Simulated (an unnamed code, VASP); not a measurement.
One calculation of ZrO2, two programs

```xyz
3
Lattice="0.0000 2.5627 2.7323 2.5627 0.0000 2.7323 2.5627 2.5627 0.0000" Properties=species:S:1:pos:R:3 pbc="T T T"
Zr    0.0000    0.0000    0.0000
O     1.2813    1.2813    1.3662
O     3.8440    3.8440    4.0985
```

Alike in both runs: task single point; functional PBE; k mesh 8 × 8 × 8; occupations gaussian, width 0.05 eV; no spin polarisation.

|  | VASP | unnamed code |
| --- | --- | --- |
| version | VASP 6.6.1 | unnamed code |
| potentials or method | VASP PAW PBE potentials, release 64 (Zr_sv, O), cutoff 600 eV | scalar-relativistic, plane waves, PAW |
| valence electrons in the cell | 24 | 24 |

```csv
,VASP,unnamed code,unnamed code less VASP
gap on the k mesh at the Fermi level (eV),2.52,2.52,+0.006
least direct gap on the mesh (eV),2.99,3.00,+0.006
pressure (GPa),-14.0,-14.0,-0.01
"traceless stress, the component that is largest in VASP (GPa)",-16.90,-16.91,-0.010
```

The functional is the same, so the differences come from potentials, cutoffs and numerics.

Cost of the runs:

|  | VASP | unnamed code |
| --- | --- | --- |
| wall time | not given | 2 s |
| run on | 1 core | 1 thread |
| processor | Intel Xeon Platinum 8488C (Sapphire Rapids) | Arm Neoverse V2 |
| launch command | `mpirun -np 1 vasp_std > vasp.out` | `dft run input.yaml --threads 1 --pin off --max-ram 2048MiB --backend cpu --events-out ev --progress --plain --runs-dir out` |

Each time is that of a single run on a host shared with other jobs, which can slow it. A time includes anything else that the run computed. The unnamed code was a development build.
